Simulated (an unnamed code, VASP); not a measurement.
**Al2TeP3: VASP beside the unnamed code**

```xyz
6
Lattice="6.1024 0.0000 0.0000 -3.0512 5.2849 0.0000 0.0000 0.0000 3.5389" Properties=species:S:1:pos:R:3 pbc="T T T"
Al    0.0000    3.5232    0.0000
Al    3.0512    1.7616    0.0000
Te    0.0000    0.0000    0.0000
P     3.0512    0.0000    1.7695
P     1.5256    2.6424    1.7695
P    -1.5256    2.6424    1.7695
```

Change from the starting cell: species swapped into the DyCo3B2 type (P6/mmm, No. 191).

Alike in both runs: functional PBE; k mesh 6 × 6 × 10; occupations gaussian, width 0.1 eV; no spin polarisation.

The unnamed code relaxed the structure, and its values are those at the end. VASP's run is a single point on that final structure, the one shown.

|  | VASP | unnamed code |
| --- | --- | --- |
| version | VASP 6.6.1 | unnamed code |
| potentials or method | VASP PAW PBE potentials, release 64 (Al, Te, P) | scalar-relativistic, plane waves, PAW |
| plane-wave cutoff (eV) | 520 | 420 |
| valence electrons in the cell | 27 | 37 |

|  | VASP | unnamed code | unnamed code less VASP |
| --- | --- | --- | --- |
| gap on the k mesh at the Fermi level (eV) | none | none | - |
| pressure (GPa) | -0.1 | 0.0 | +0.07 |

A gap of «none» marks a metal or a gap that the smearing closes. The functional is the same, so the differences come from potentials, cutoffs and numerics. VASP's potentials hold 27 valence electrons a cell and the unnamed code's 37, so a difference there can come from the potentials and not from the codes.

Neither program's run includes spin-orbit coupling.

Time and hardware:

- unnamed code: 34 s of wall time on 1 thread of an Intel Xeon Platinum 8488C (Sapphire Rapids), started by `dft run input.yaml --threads 1 --pin off --max-ram 2048MiB --backend cpu --events-out ev --progress --plain --runs-dir out`.

Each run was timed once on a shared host, so it is rough. The unnamed code's time covers its whole relaxation, of 5 steps. The unnamed code was a development build.
